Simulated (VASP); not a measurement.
# Al4VN5 (P1) in VASP: single point with PBE

Aim: the single point of Al4VN5 with PBE.

Everything below comes from runs of VASP 6.6.1. Logs are shortened: lines on timing, memory, paths and dates and some standing lists are left out, and cuts for length are marked.

## Step 1: The cell of the first run

The typed cell holds 20 atoms: a = 4.959 Å, b = 5.038 Å, c = 7.642 Å, α = 84.22°, β = 71.54°, γ = 70.70°.

## Step 2: Single point, PBE

Contents of INCAR:

```
ALGO = Normal ; EDIFF = 1E-7
ENCUT = 520 ; GGA = PE
ISIF = 2 ; ISMEAR = 0
ISYM = 0 ; LASPH = T
LCHARG = F ; LREAL = Auto
LWAVE = F ; NBANDS = 66
NELM = 80 ; PREC = Accurate
SIGMA = 0.1
```

Contents of KPOINTS:

```
k-points
0
Gamma
  5 4 3
```

Contents of POSCAR:

```
Al4VN5
1.0
    2.0063236494      2.0353792841      4.0530891822
   -2.0815211138     -2.0570124152      4.1014829020
    6.1259665250     -4.1108513820      1.9930628244
N Al V
10 8 2
Direct
    0.9511880830      0.7409715379      0.5949296922
    0.8511687201      0.2579146462      0.8037318040
    0.3456064782      0.7309577148      0.8081751468
    0.7511252424      0.7488522890      0.0026793775
    0.1532882080      0.7493471712      0.1992985956
    0.0509009226      0.2503531698      0.3960591210
    0.5573286233      0.7510076813      0.3975999692
    0.4565720703      0.2681092810      0.5903974972
    0.2449689298      0.2481614805      0.0010044706
    0.6490325769      0.2497553675      0.1993299255
    0.0940009797      0.5038303180      0.8039231373
    0.9940442605      0.0001101921      0.0029605786
    0.4012281230      0.9995790071      0.1993548113
    0.3012264094      0.5016120100      0.3972218030
    0.8083043493      0.9990837166      0.3957716655
    0.7081518156      0.4950924125      0.5948276848
    0.5011166299      0.4974219397      0.0013447802
    0.9010921990      0.4995408810      0.1994121406
    0.2142933919      0.0013524058      0.6164709933
    0.5884284180      0.9974884186      0.7819811905
```

Potentials or basis: VASP PAW PBE potentials, release 64 (N, Al, V_sv).

The run is started by

```
> cat potpaw_PBE.64/N/POTCAR potpaw_PBE.64/Al/POTCAR potpaw_PBE.64/V_sv/POTCAR > POTCAR
> mpirun -np 1 vasp_std > vasp.out
```

OUTCAR:

```text
EDIFF = 1E-7
   ENCUT = 520
   GGA = PE
   ISIF = 2
   ISMEAR = 0
   ISYM = 0
   LASPH = T
   LREAL = Auto
   NELM = 80
   PREC = Accurate

 ion  position               nearest neighbor table
   1  0.951  0.741  0.595-  16 1.99  14 2.02  20 2.04  15 2.05  11 2.06  19 2.18
   2  0.851  0.258  0.804-  11 1.99  17 2.02  19 2.04  12 2.05  16 2.06  20 2.18
   3  0.346  0.731  0.808-  11 1.96  17 1.98  19 2.01  20 2.04  12 2.07  16 2.10
   4  0.751  0.749  0.003-  12 2.02  11 2.02  18 2.03  13 2.04  17 2.05  20 2.20
   5  0.153  0.749  0.199-  15 2.02  14 2.03  13 2.03  17 2.04  12 2.04  18 2.05
   6  0.051  0.250  0.396-  15 2.01  16 2.02  18 2.02  13 2.04  14 2.05  19 2.20
   7  0.557  0.751  0.398-  15 2.03  18 2.03  16 2.04  13 2.05  14 2.06  19 2.12
   8  0.457  0.268  0.590-  16 1.96  14 1.98  20 2.01  19 2.04  15 2.07  11 2.10
   9  0.245  0.248  0.001-  12 2.03  18 2.03  11 2.04  13 2.05  17 2.06  20 2.12
  10  0.649  0.250  0.199-  12 2.02  17 2.03  13 2.03  14 2.04  15 2.04  18 2.05
  11  0.094  0.504  0.804-   3 1.96   2 1.99   4 2.02   9 2.04   1 2.06   8 2.10  19 2.83  17 2.86
                            18 2.87  16 2.87  17 2.87  20 2.87  12 2.88  19 2.90  20 2.93  12 2.93
  12  0.994  0.000  0.003-   4 2.02  10 2.02   9 2.03   5 2.04   2 2.05   3 2.07  19 2.81  13 2.85
                            15 2.85  17 2.87  13 2.87  11 2.88  18 2.89  20 2.89  18 2.90  17 2.92
  13  0.401  1.000  0.199-  10 2.03   5 2.03   4 2.04   6 2.04   7 2.05   9 2.05  12 2.85  15 2.85
                            15 2.87  12 2.87  18 2.89  18 2.89  14 2.90  17 2.90  17 2.90  14 2.90
  14  0.301  0.502  0.397-   8 1.98   1 2.02   5 2.03  10 2.04   6 2.05   7 2.06  18 2.85  16 2.86
                            15 2.87  16 2.87  17 2.87  18 2.88  13 2.90  13 2.90  15 2.92  11 2.95
  15  0.808  0.999  0.396-   6 2.01   5 2.02   7 2.03  10 2.04   1 2.05   8 2.07  20 2.80  12 2.85
                            13 2.85  14 2.87  13 2.87  16 2.88  18 2.89  19 2.89  18 2.90  14 2.92
  16  0.708  0.495  0.595-   8 1.96   1 1.99   6 2.02   7 2.04   2 2.06   3 2.10  20 2.83  14 2.86
                            18 2.87  11 2.87  19 2.87  14 2.87  15 2.88  20 2.90  19 2.93  15 2.93
  17  0.501  0.497  0.001-   3 1.98   2 2.02  10 2.03   5 2.04   4 2.05   9 2.06  18 2.85  11 2.86
                            12 2.87  11 2.87  14 2.87  18 2.88  13 2.90  13 2.90  12 2.92  16 2.95
  18  0.901  0.500  0.199-   6 2.02   4 2.03   7 2.03   9 2.03  10 2.05   5 2.05  14 2.85  17 2.85
                            16 2.87  11 2.87  14 2.88  17 2.88  12 2.89  15 2.89  13 2.89  13 2.89
  19  0.214  0.001  0.616-   3 2.01   8 2.04   2 2.04   7 2.12   1 2.18   6 2.20  20 2.55  12 2.81
                            11 2.83  16 2.87  15 2.89  11 2.90  16 2.93  14 2.96  14 3.00  15 3.01
  20  0.588  0.997  0.782-   8 2.01   3 2.04   1 2.04   9 2.12   2 2.18   4 2.20  19 2.55  15 2.80
                            16 2.83  11 2.87  12 2.89  16 2.90  11 2.93  17 2.96  17 3.00  12 3.01

IMPORTANT INFORMATION: All symmetrisations will be switched off!
NOSYMM: (Re-)initialisation of all symmetry stuff for point group C_1.

----------------------------------------------------------------------------------------

                                     Primitive cell

  volume of cell :     170.9417

  direct lattice vectors                    reciprocal lattice vectors
     2.006323649  2.035379284  4.053089182     0.074650211  0.171252272  0.123773292
    -2.081521114 -2.057012415  4.101482902    -0.121200911 -0.121856535  0.121189665
     6.125966525 -4.110851382  1.993062824     0.097608314 -0.097492278  0.000641460

  length of vectors
     4.959398687  5.038471218  7.641914968     0.224097796  0.210298861  0.137958467

  position of ions in fractional coordinates (direct lattice)
     0.951188083  0.740971538  0.594929692
     0.851168720  0.257914646  0.803731804
     0.345606478  0.730957715  0.808175147
     0.751125242  0.748852289  0.002679378
     0.153288208  0.749347171  0.199298596
     0.050900923  0.250353170  0.396059121
[... 12 lines left out ...]
     0.214293392  0.001352406  0.616470993
     0.588428418  0.997488419  0.781981190

  ion indices of the primitive-cell ions
   primitive index   ion index
                 1           1
                 2           2
                 3           3
                 4           4
                 5           5
                 6           6
[... 12 lines left out ...]
                19          19
                20          20

----------------------------------------------------------------------------------------

 KPOINTS: k-points

Automatic generation of k-mesh.
 Grid dimensions read from file:
 generate k-points for:    5    4    3

 Generating k-lattice:

  Cartesian coordinates                     Fractional coordinates (reciprocal lattice)
     0.014930042  0.034250454  0.024754658     0.200000000  0.000000000  0.000000000
    -0.030300228 -0.030464134  0.030297416    -0.000000000  0.250000000  0.000000000
     0.032536105 -0.032497426  0.000213820    -0.000000000  0.000000000  0.333333333

  Length of vectors
     0.044819559  0.052574715  0.045986156

  Shift w.r.t. Gamma in fractional coordinates (k-lattice)
     0.000000000  0.000000000  0.000000000

 Subroutine IBZKPT returns following result:
 ===========================================

 Found     31 irreducible k-points:

 Following reciprocal coordinates:
            Coordinates               Weight
  0.000000  0.000000  0.000000      1.000000
  0.200000 -0.000000  0.000000      2.000000
  0.400000  0.000000  0.000000      2.000000
 -0.000000  0.250000 -0.000000      2.000000
  0.200000  0.250000  0.000000      2.000000
  0.400000  0.250000  0.000000      2.000000
[... 16 lines left out ...]
  0.200000  0.500000  0.333333      2.000000
  0.400000  0.500000  0.333333      2.000000
 [... further k-points ...]
   k-points           NKPTS =     31   k-points in BZ     NKDIM =     31   number of bands    NBANDS=     66
   number of dos      NEDOS =    301   number of ions     NIONS =     20
   total plane-waves  NPLWV =  96000
   dimension x,y,z NGX =    40 NGY =   40 NGZ =   60
   dimension x,y,z NGXF=    80 NGYF=   80 NGZF=  120
   ions per type =              10   8   2
   NGX,Y,Z   is equivalent  to a cutoff of  13.41, 13.20, 13.05 a.u.
   NGXF,Y,Z  is equivalent  to a cutoff of  26.82, 26.40, 26.11 a.u.
 SYSTEM =  unknown system
   PREC   = accura    normal or accurate (medium, high low for compatibility)
   ISTART =      0    job   : 0-new  1-cont  2-samecut
   ICHARG =      2    charge: 1-file 2-atom 10-const
   ISPIN  =      1    spin polarized calculation?
   LNONCOLLINEAR =      F non collinear calculations
   LSORBIT =      F    spin-orbit coupling
   LASPH  =      T    aspherical Exc in radial PAW
   ENCUT  =  520.0 eV  38.22 Ry    6.18 a.u.   9.22  9.37 14.21*2*pi/ulx,y,z
   NELM   =     80;   NELMIN=  2; NELMDL= -5     # of ELM steps
   EDIFF  = 0.1E-06   stopping-criterion for ELM
   LREAL  =      T    real-space projection
   EDIFFG = 0.1E-05   stopping-criterion for IOM
   NSW    =      0    number of steps for IOM
   IBRION =     -1    ionic relax: 0-MD 1-quasi-New 2-CG
   NFREE  =      0    steps in history (QN), initial steepest desc. (CG)
   ISIF   =      2    stress and relaxation
   ISYM   =      0    0-nonsym 1-usesym 2-fastsym
   POTIM  = 0.5000    time-step for ionic-motion
   TEBEG  =    0.0;   TEEND  =   0.0 temperature during run
   PSTRESS=    0.0 pullay stress
   NELECT =     100.0000    total number of electrons
   NUPDOWN=      -1.0000    fix difference up-down
   EMIN   =  10.00;   EMAX   =-10.00  energy-range for DOS
   EFERMI =   0.00;   METHOD = LEGACY
   ISMEAR =     0;   SIGMA  =   0.10  broadening in eV -4-tet -1-fermi 0-gaus
   EFERMI_NEDOS =   21; number of points for ismear=-14 and -15
   IALGO  =     38    algorithm
   IMIX   =      4    mixing-type and parameters
     AMIX     =   0.40;   BMIX     =  1.00
     AMIX_MAG =   1.60;   BMIX_MAG =  1.00
  volume/ion in A,a.u.               =       8.55        57.68
  Fermi-wavevector in a.u.,A,eV,Ry     =   1.369175  2.587365 25.506015  1.874639
  Thomas-Fermi vector in A             =   2.495073
   LORBIT       =      0    0 simple, 1 ext, 2 COOP (PROOUT), +10 PAW based schemes
   GGA     = PE    functional components
   LHFCALC =     F    Hartree Fock is set to
   AEXX    =    0.0000 exact exchange contribution
   IVDW    =     0    specifies the selected vdW correction
   LEPSILON=     F    determine dielectric tensor
   LRPA    =     F    only Hartree local field effects (RPA)
 non-spin polarized calculation
 Gauss-broadening in eV      SIGMA  =   0.10
  energy-cutoff  :      520.00
  volume of cell :      170.94
 maximum number of plane-waves:      4624
 NGX is ok and might be reduce to    40
   NGX = 19   NGY = 19   NGZ = 29

 number of electron     100.0000000 magnetization

 number of electron      99.9999996 magnetization

 Free energy of the ion-electron system (eV)
  ---------------------------------------------------
  ext. energy  EPLUGINS =         0.00000000
  ---------------------------------------------------
  free energy    TOTEN  =      -153.51635422 eV

  energy without entropy =     -153.49437955  energy(sigma->0) =     -153.50536689

 E-fermi :  11.2549     XC(G=0): -12.4525

 val. band max:       11.2545101518   @ k =   0.2000  -0.2500   0.3333
 cond. band min:      11.2928198421   @ k =   0.4000   0.5000   0.3333
 fundamental gap:      0.0383096903
 Fermi energy:        11.2548854363

 k-point     1 :       0.0000    0.0000    0.0000
  band No.  band energies     occupation
      1     -53.7191      2.00000
      2     -53.6559      2.00000
      3     -27.8021      2.00000
      4     -27.7976      2.00000
      5     -27.6258      2.00000
      6     -27.5708      2.00000
[... 54 lines left out ...]
     61      16.2361      0.00000
     62      16.7228      0.00000

 k-point     2 :       0.2000   -0.0000    0.0000
  band No.  band energies     occupation
      1     -53.7161      2.00000
      2     -53.6588      2.00000
      3     -27.8239      2.00000
      4     -27.7743      2.00000
      5     -27.6258      2.00000
      6     -27.5698      2.00000
[... 1429 lines left out ...]
      6     -27.5724      2.00000
[... 54 lines left out ...]
     61      16.1259      0.00000
     62      16.6983      0.00000

 [... further k-points ...]

 [bands above 62 left out]

------------------------ aborting loop because EDIFF is reached ----------------------------------------

  FORCE on cell =-STRESS in cart. coord.  units (eV):
  Direction    XX          YY          ZZ          XY          YZ          ZX
  --------------------------------------------------------------------------------------
  -------------------------------------------------------------------------------------
  Total       -0.1322803     -0.0792069     -0.1496745      0.0335093     -0.0391731      0.0359164
  in kB       -1.2398173     -0.7423788     -1.4028471      0.3140707     -0.3671560      0.3366322
  external PRESSURE =      -1.1283477 kB  Pullay stress =       0.0000000 kB

 VOLUME and BASIS-vectors are now :
 -----------------------------------------------------------------------------
  energy-cutoff  :      520.00
  volume of cell :      170.94
      direct lattice vectors                 reciprocal lattice vectors
     2.006323649  2.035379284  4.053089182     0.074650211  0.171252272  0.123773292
    -2.081521114 -2.057012415  4.101482902    -0.121200911 -0.121856535  0.121189665
     6.125966525 -4.110851382  1.993062824     0.097608314 -0.097492278  0.000641460

 POSITION                                       TOTAL-FORCE (eV/Angst)
 -----------------------------------------------------------------------------------
      4.01056     -2.03383      8.08006        -0.011144      0.038025     -0.019645
      6.09450     -2.10210      6.10958         0.004561     -0.036489      0.022467
      4.12275     -4.12244      6.00953         0.022357     -0.004375      0.005155
     -0.03534     -0.02259      6.12112         0.011594      0.003111      0.004730
     -0.03134     -2.04870      4.09194         0.001330     -0.000809     -0.005903
      2.00725     -2.03952      2.02250        -0.007823      0.016380      0.002255
[... 12 lines left out ...]
      4.20361     -2.10083      2.10276        -0.026543     -0.005774     -0.050958
      3.89468     -4.06878      8.03467         0.029597     -0.026977      0.039222
 -----------------------------------------------------------------------------------
    total drift:                               -0.000272     -0.010461      0.001071

  FREE ENERGIE OF THE ION-ELECTRON SYSTEM (eV)
  ---------------------------------------------------
  free  energy   TOTEN  =      -153.5163542250 eV

  energy  without entropy=     -153.4943795478  energy(sigma->0) =     -153.50536689
```

Run time: 12 min. Hardware: 1 thread of AMD EPYC 7R13 (Zen 3), shared host; peak memory 0.39 GiB.

Results:

* Free energy: -153.5164 eV
* Pressure: -0.1 GPa
* Largest force: 0.058 eV/Å
* Band gap on the k mesh: zero (bands 50 and 51 overlap by 0.41 eV)

Forces in eV/Å, atoms in the order of the input:
```
N   -0.011  0.038 -0.020
N    0.005 -0.036  0.022
N    0.022 -0.004  0.005
N    0.012  0.003  0.005
N    0.001 -0.001 -0.006
N   -0.008  0.016  0.002
N   -0.001  0.012 -0.006
N   -0.015  0.012  0.004
N    0.009 -0.013  0.004
N    0.002 -0.006  0.005
Al  -0.019 -0.010 -0.012
Al  -0.015  0.016 -0.015
Al  -0.007  0.001 -0.007
Al   0.001 -0.019 -0.006
Al   0.013 -0.004  0.007
Al   0.021  0.012  0.020
Al  -0.005  0.011  0.005
Al  -0.008  0.005  0.004
V   -0.027 -0.006 -0.051
V    0.030 -0.027  0.039
```

Caveat: the run has no spin polarisation. With open d or f shells a metallic result of PBE can be an artefact of self-interaction; +U or a hybrid may open a gap.

The gap in the log of VASP goes by the Fermi energy; the results here count the filled bands.